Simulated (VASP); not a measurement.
AcSb: single point with PBEsol

AcSb:

```
Ac Sb
1.0
     0.00000    3.74951    3.74951
     3.74951    0.00000    3.74951
     3.74951    3.74951    0.00000
Ac Sb
1 1
Direct
  0.00000 0.00000 0.00000
  0.25000 0.25000 0.25000
```

```yaml
Program: VASP 6.6.1
Task: single point
Functional: PBEsol
Potentials_or_basis: VASP PAW PBE potentials, release 64 (Ac, Sb)
Cutoff: 500 eV
k_mesh: 4 × 4 × 4
Occupations: gaussian, width 0.05 eV
Spin: no spin polarisation
```

| Property | Result |
| --- | --- |
| Pressure | -0.9 GPa |
| Band gap on the k mesh | 1.27 eV |

Levels at points of the mesh, in eV from the valence-band top:
```csv
k point,band 6,band 7,band 8,band 9,band 10,band 11
"(0.00, 0.00, 0.00)",-0.94,-0.94,-0.94,1.32,2.70,2.70
"(0.50, 0.00, 0.00)",-1.38,-0.63,-0.63,2.60,3.00,3.00
"(0.50, 0.50, 0.00)",-1.90,-0.02,-0.02,1.33,2.44,3.61
```

Run time: 19 s on 1 thread of Intel(R) Xeon(R) Platinum 8259CL CPU @ 2.50GHz (Skylake/Cascade Lake), with other jobs on the host, peak memory 0.24 GiB.

Caveat: the PAW data sets were made with another functional, which shifts forces and pressure a little; spin-orbit coupling is left out, which moves the levels of the heavy elements. A k mesh can miss the band edges.
